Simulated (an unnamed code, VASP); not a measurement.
K3TaO3 in VASP and in the unnamed code

INCAR

```
  ALGO = Normal
  EDIFF = 1E-6
  ENCUT = 700
  GGA = PE
  GGA_COMPAT = F
  ISIF = 2
  ISMEAR = 0
  LASPH = T
  LCHARG = F
  LREAL = F
  LWAVE = F
  NBANDS = 71
  NELM = 120
  PREC = Accurate
  SIGMA = 0.1
```

KPOINTS

```
k-points
0
Gamma
  2 2 2
```

File POSCAR:

```
K3TaO3
1.0
    0.0000000000      0.0000000000      5.9328266463
    4.6902981222     -5.7870401580      0.0000000000
    4.6902981222      5.7870401580      0.0000000000
K Ta O
6 2 6
Direct
    0.7500000000      0.3944316564      0.6055683436
    0.7500000000      0.9027305217      0.6869033257
    0.7500000000      0.3130966743      0.0972694783
    0.2500000000      0.6055683436      0.3944316564
    0.2500000000      0.6869033257      0.9027305217
    0.2500000000      0.0972694783      0.3130966743
    0.7500000000      0.7988645945      0.2011354055
    0.2500000000      0.2011354055      0.7988645945
    0.7500000000      0.0502319215      0.2998700489
    0.7500000000      0.7001299511      0.9497680785
    0.7500000000      0.6367226174      0.3632773826
    0.2500000000      0.2998700489      0.0502319215
    0.2500000000      0.9497680785      0.7001299511
    0.2500000000      0.3632773826      0.6367226174
```

Input for the unnamed code:

```yaml
crystal:
  lattice:
    - [0.0, 0.0, 5.9328266463]
    - [4.6902981222, -5.787040158, 0.0]
    - [4.6902981222, 5.787040158, 0.0]
  atoms:
    - { symbol: K, position: [0.75, 0.3944316564, 0.6055683436] }
    - { symbol: K, position: [0.75, 0.9027305217, 0.6869033257] }
    - { symbol: K, position: [0.75, 0.3130966743, 0.0972694783] }
    - { symbol: K, position: [0.25, 0.6055683436, 0.3944316564] }
    - { symbol: K, position: [0.25, 0.6869033257, 0.9027305217] }
    - { symbol: K, position: [0.25, 0.0972694783, 0.3130966743] }
    - { symbol: Ta, position: [0.75, 0.7988645945, 0.2011354055] }
    - { symbol: Ta, position: [0.25, 0.2011354055, 0.7988645945] }
    - { symbol: O, position: [0.75, 0.0502319215, 0.2998700489] }
    - { symbol: O, position: [0.75, 0.7001299511, 0.9497680785] }
    - { symbol: O, position: [0.75, 0.6367226174, 0.3632773826] }
    - { symbol: O, position: [0.25, 0.2998700489, 0.0502319215] }
    - { symbol: O, position: [0.25, 0.9497680785, 0.7001299511] }
    - { symbol: O, position: [0.25, 0.3632773826, 0.6367226174] }
basis:
  ecutwfc: 420
kpoints:
  mp_grid: { grid: [2, 2, 2] }
hamiltonian:
  xc: pbe
scf:
  occupations: { method: gaussian, width: 0.1 }
  lower_state_search: "off"
output:
  forces: true
  stress: true
  eigenvalues: true
```

Alike in both runs: task single point; functional PBE; k mesh 2 × 2 × 2; occupations gaussian, width 0.1 eV; no spin polarisation.

|  | VASP | unnamed code |
| --- | --- | --- |
| version | VASP 6.6.1 | unnamed code |
| potentials or method | VASP PAW PBE potentials, release 64 (K_sv, Ta_sv_GW, O) | scalar-relativistic, plane waves, PAW |
| plane-wave cutoff (eV) | 700 | 420 |
| valence electrons in the cell | 116 | 116 |

```csv
,VASP,unnamed code,unnamed code less VASP
gap on the k mesh at the Fermi level (eV),1.82,1.81,-0.008
least direct gap on the mesh (eV),1.84,1.83,-0.008
pressure (GPa),0.2,0.0,-0.12
"traceless stress, the component that is largest in VASP (GPa)",0.06,0.25,+0.192
rms of the force components (eV/Å),0.047,0.015,-0.0322
```

Atom by atom the forces differ by 0.035 eV/Å (rms over components).

The k mesh is coarse, so the values compare programs but aren't converged. Spin-orbit coupling is off throughout.

Run times:

- unnamed code: 12 s of wall time on 1 thread of an AMD EPYC 7R43 (Zen 3), started by `dft run input.yaml --threads 1 --pin off --max-ram 2560MiB --backend cpu --events-out ev --progress --plain --runs-dir out`.

Each time is that of a single run on a shared host, so it is rough. A time includes anything else that the run computed. The unnamed code was a development build. These times show the scale of the cost.
